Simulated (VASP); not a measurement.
Input of a VASP 6.6.1 run:

The input INCAR:

```
PREC     = Accurate       # precision mode
ENCUT    = 600            # plane-wave cutoff, eV
EDIFF    = 1E-7           # SCF threshold, eV
ISMEAR   = 0              # smearing method
SIGMA    = 0.02           # smearing width, eV
LREAL    = False          # projectors in reciprocal space
LASPH    = True           # aspherical terms in the spheres
NELM     = 100            # most SCF steps
ALGO     = Normal         # electronic algorithm
ISIF     = 3              # what is computed and relaxed
LWAVE    = False          # write WAVECAR
LCHARG   = False          # write CHGCAR
GGA      = PE             # functional
IBRION   = 2              # ionic algorithm
NSW      = 100            # ionic steps
EDIFFG   = -0.01          # ionic threshold
```

The input KPOINTS:

```
Automatic mesh
0
Gamma
  6 6 4
```

File POSCAR:

```
SnSe
1.0
    4.2853274300      0.0000000000      0.0000000000
    0.0000000000      4.2853274300      0.0000000000
    0.0000000000      0.0000000000     10.9906921400
Sn Se
2 2
Direct
    0.5000000000      0.0000000000      0.3722291000
    0.0000000000      0.5000000000      0.6277709000
    0.5000000000      0.0000000000      0.6160395100
    0.0000000000      0.5000000000      0.3839604900
```

Potentials or basis: VASP PAW PBE potentials, release 64 (Sn_d, Se).

Command:

```console
$ cat potpaw_PBE.64/Sn_d/POTCAR potpaw_PBE.64/Se/POTCAR > POTCAR
$ mpirun -np 1 vasp_std > vasp.out
```

Task: Predict the space group after relaxing (to 0.1 Å).

Result: P4/nmm (No. 129).

Task: What does it give for the band gap on the k mesh?

Result: 1.51 eV (least direct gap 1.55 eV).

Task: What does it give for the relaxed cell?

Result: a = 4.315 Å, b = 4.315 Å, c = 11.065 Å, α = 90.00°, β = 90.00°, γ = 90.00°.

Forces on the atoms (eV/Å):
```
Sn   0.000  0.000 -0.007
Sn   0.000  0.000  0.007
Se   0.000  0.000 -0.002
Se   0.000  0.000  0.002
```

Caveat: there is no dipole correction, which matters where the two faces differ; the relaxation moved the vacuum too, so the length across it says nothing of the material; spin-orbit coupling is left out, which moves the levels of the heavy elements.

The PBE cell relaxation behind this (4 atoms in its input) took 14 min of wall time on one MPI rank of AMD EPYC 9R45 (Zen 5). The host was shared, so the time is rough.
